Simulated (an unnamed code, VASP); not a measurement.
## One calculation of SrVO3, two programs

```
CELL_PARAMETERS angstrom
3.84090 0.00000 0.00000
0.00000 3.84090 0.00000
0.00000 0.00000 3.84090
ATOMIC_POSITIONS crystal
Sr 0.50000 0.50000 0.50000
V 0.00000 0.00000 0.00000
O 0.50000 0.00000 0.00000
O 0.00000 0.50000 0.00000
O 0.00000 0.00000 0.50000
```

Alike in both runs: task single point; functional PBEsol; k mesh 10 × 10 × 10; occupations gaussian, width 0.1 eV; collinear spin.

```csv
,VASP,unnamed code
version,VASP 6.6.1,unnamed code
potentials or method,"VASP PAW PBE potentials, release 64 (Sr_sv, V_sv, O)","scalar-relativistic, plane waves, PAW"
plane-wave cutoff (eV),520,420
valence electrons in the cell,41,41
```

|  | VASP | unnamed code | unnamed code less VASP |
| --- | --- | --- | --- |
| gap on the k mesh at the Fermi level (eV) | none | none | - |
| pressure (GPa) | -3.6 | -4.5 | -0.90 |
| net moment per atom (μB) | 0.06 | 0.06 | 0.000 |
| size of the moment on the site where the two differ most (μB) | 0.27 | 0.21 | -0.053 |

VASP's potentials were made for PBE, not for PBEsol. Site moments also hang on the region over which each program counts them. A gap of «none» marks a metal or a gap that the smearing closes. With one functional, cell and mesh, what is left measures potentials, basis and numerics.

Time and hardware:

|  | VASP | unnamed code |
| --- | --- | --- |
| wall time | not given | 4.2 s |
| run on | 1 core | 2 threads |
| processor | AMD EPYC 9R45 (Zen 5) | Intel Xeon 6975P-C (Granite Rapids) |
| launch command | `mpirun -np 1 vasp_std > vasp.out` | `dft run input.yaml --threads 2 --pin off --max-ram 5120MiB --backend cpu --events-out ev --progress --plain --runs-dir out` |

Each run was timed once on a shared host, so it is rough. A time includes anything else that the run computed. The unnamed code was a development build. These times show the scale of the cost.
